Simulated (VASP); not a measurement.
Set up this calculation in VASP 6.6.1, as the native input.

* Task: single point
* Functional: PBE
* Potentials or basis: VASP PAW PBE potentials, release 64 (Ti_sv, O)
* Cutoff: 520 eV
* k mesh: 6 × 6 × 6
* Occupations: gaussian, width 0.05 eV
* Spin: no spin polarisation
* Hubbard terms: Ti d U = 4.0 eV
* Dipole correction: no
* Further INCAR settings: ALGO = Normal; EDIFF = 1e-07; NBANDS = 33

The structure of TiO2 lies in POSCAR:

```
TiO2
1.0
    2.6701204572     -2.6701946565     -0.0199245427
    2.6701204572      2.6701946565     -0.0199245427
   -2.6338973555      0.0000000000      4.8568563500
Ti O
2 4
Direct
    0.1250069486      0.8749930514      0.2500000000
    0.8749930514      0.1250069486      0.7500000000
    0.3363578248      0.0863811001      0.6727253715
    0.6636421752      0.9136188999      0.3272746285
    0.9136188999      0.6636421752      0.8272746285
    0.0863811001      0.3363578248      0.1727253715
```

This cell differs from its parent crystal: atoms shifted along a free coordinate.

The input as run:

INCAR

```
SYSTEM = TiO2
PREC = Accurate
ENCUT = 520
EDIFF = 1E-7
ISMEAR = 0
SIGMA = 0.05
LREAL = .FALSE.
LASPH = .TRUE.
NELM = 150
ALGO = Normal
ISIF = 2
LWAVE = .FALSE.
LCHARG = .FALSE.
LMAXMIX = 4
LDAU = .TRUE.
LDAUTYPE = 2
LDAUL = 2 -1
LDAUU = 4 0
LDAUJ = 0 0
LDAUPRINT = 1
GGA = PE
NBANDS = 33
```

KPOINTS

```
Automatic mesh
0
G
  6 6 6
  0 0 0
```

Potentials or basis: VASP PAW PBE potentials, release 64 (Ti_sv, O).

Launch:

```console
$ cat potpaw_PBE.64/Ti_sv/POTCAR potpaw_PBE.64/O/POTCAR > POTCAR
$ mpirun -np 1 vasp_std > vasp.out
```

It gave:

```
Pressure               : 9.0 GPa
Largest force          : 0.535 eV/Å
Band gap on the k mesh : 2.55 eV (least direct gap 3.01 eV)
```

Caveat: the cell differs from its parent crystal (atoms shifted along a free coordinate); the stress differs along the axes, from 1 to 13 GPa.

Run time: 75 s on 1 thread of Intel(R) Xeon(R) 6975P-C (Granite Rapids) (shared host), peak memory 0.25 GiB.
